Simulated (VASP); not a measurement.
Here is a VASP 6.6.1 calculation.

The input INCAR:

```
  ALGO = Normal
  EDIFF = 1E-7
  EDIFFG = -0.01
  ENCUT = 600
  GGA = PE
  IBRION = 2
  ISIF = 4
  ISMEAR = 0
  LASPH = T
  LCHARG = F
  LREAL = F
  LWAVE = F
  NELM = 60
  NSW = 50
  PREC = Accurate
  SIGMA = 0.02
```

The input KPOINTS:

```
k-points
0
Gamma
  6 6 8
```

Contents of POSCAR:

```
Mg3ZnS4
1.0
    3.6351529405     -5.1607920195      0.0000000000
    3.6351529405      5.1607920195      0.0000000000
    0.0000000000      0.0000000000      3.6389501904
Mg Zn S
3 1 4
Direct
    0.0000000000      0.5000000000      0.5000000000
    0.5000000000      0.0000000000      0.5000000000
    0.5000000000      0.5000000000      0.0000000000
    0.0000000000      0.0000000000      0.0000000000
    0.7500790000      0.2499210000      0.0000000000
    0.7562390000      0.7562390000      0.5000000000
    0.2437610000      0.2437610000      0.5000000000
    0.2499210000      0.7500790000      0.0000000000
```

Potentials or basis: VASP PAW PBE potentials, release 64 (Mg, Zn, S).

The run is started by

```console
$ cat potpaw_PBE.64/Mg/POTCAR potpaw_PBE.64/Zn/POTCAR potpaw_PBE.64/S/POTCAR > POTCAR
$ mpirun -np 1 vasp_std > vasp.out
```

Question: Predict the band gap on the k mesh.

Answer: 1.27 eV (least direct gap 1.47 eV).

Forces on the atoms (eV/Å):
```
Mg   0.000  0.000  0.000
Mg   0.000  0.000  0.000
Mg   0.000  0.000  0.000
Zn   0.000  0.000  0.000
S    0.000 -0.007  0.000
S    0.000  0.000  0.000
S    0.000  0.000  0.000
S    0.000  0.007  0.000
```

A k mesh can miss the band edges.

Time and hardware: the PBE cell relaxation behind this (8 atoms in its input) took 6 min of wall time on one MPI rank of Intel Xeon 6975P-C (Granite Rapids). The host was shared with other jobs.
